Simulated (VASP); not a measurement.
Crystal: ZnAg.

```
CELL_PARAMETERS angstrom
3.15600 0.00000 0.00000
0.00000 3.15600 0.00000
0.00000 0.00000 3.15600
ATOMIC_POSITIONS crystal
Zn 0.50000 0.50000 0.50000
Ag 0.00000 0.00000 0.00000
```

- Program: VASP 6.6.1
- Task: relaxation of cell and atoms
- Functional: PBEsol
- Potentials or basis: VASP PAW PBE potentials, release 64 (Zn, Ag)
- Cutoff: 500 eV
- k mesh: 10 × 10 × 10
- Occupations: fermi-dirac, width 0.08 eV
- Spin: no spin polarisation

At the start: pressure -3.6 GPa; volume 15.72 Å³/atom.

Question: Where does the relaxation end?

Answer: Over 15 steps the energy falls by 6.4 meV/atom and the volume is 15.18 Å³/atom (-3.4 %); space group Pm-3m (No. 221, to 0.1 Å) before and after.

The path:
```tsv
step	energy change (eV)	largest force (eV/Å)	pressure (GPa)	volume (Å³)
1	0.0000	0.0000	-3.56	31.43
2	-0.0101	0.0000	1.86	29.87
3	-0.0129	0.0000	0.04	30.34
4	-0.0129	0.0000	-0.04	30.36
5	-0.0129	0.0000	-0.04	30.36
6	-0.0129	0.0000	-0.03	30.36
7	-0.0129	0.0000	-0.04	30.36
8	-0.0129	0.0000	-0.04	30.36
9	-0.0129	0.0000	-0.04	30.36
10	-0.0129	0.0000	-0.04	30.36
11	-0.0129	0.0000	-0.04	30.36
12	-0.0129	0.0000	-0.03	30.36
13	-0.0129	0.0000	-0.03	30.36
14	-0.0129	0.0000	-0.03	30.36
15	-0.0129	0.0000	-0.02	30.35
```

Final structure:
```
CELL_PARAMETERS angstrom
3.11944 0.00000 0.00000
0.00000 3.11944 0.00000
0.00000 0.00000 3.11944
ATOMIC_POSITIONS crystal
Zn 0.50000 0.50000 0.50000
Ag 0.00000 0.00000 0.00000
```

Caveat: the PAW data sets were made with another functional, which shifts forces and pressure a little.

Cost: the PBEsol cell relaxation behind this (2 atoms in its input) took 1.9 min of wall time on one MPI rank of AMD EPYC (Zen 3). Launch command: `mpirun -np 1 vasp_std > vasp.out`. The host was shared with other jobs.
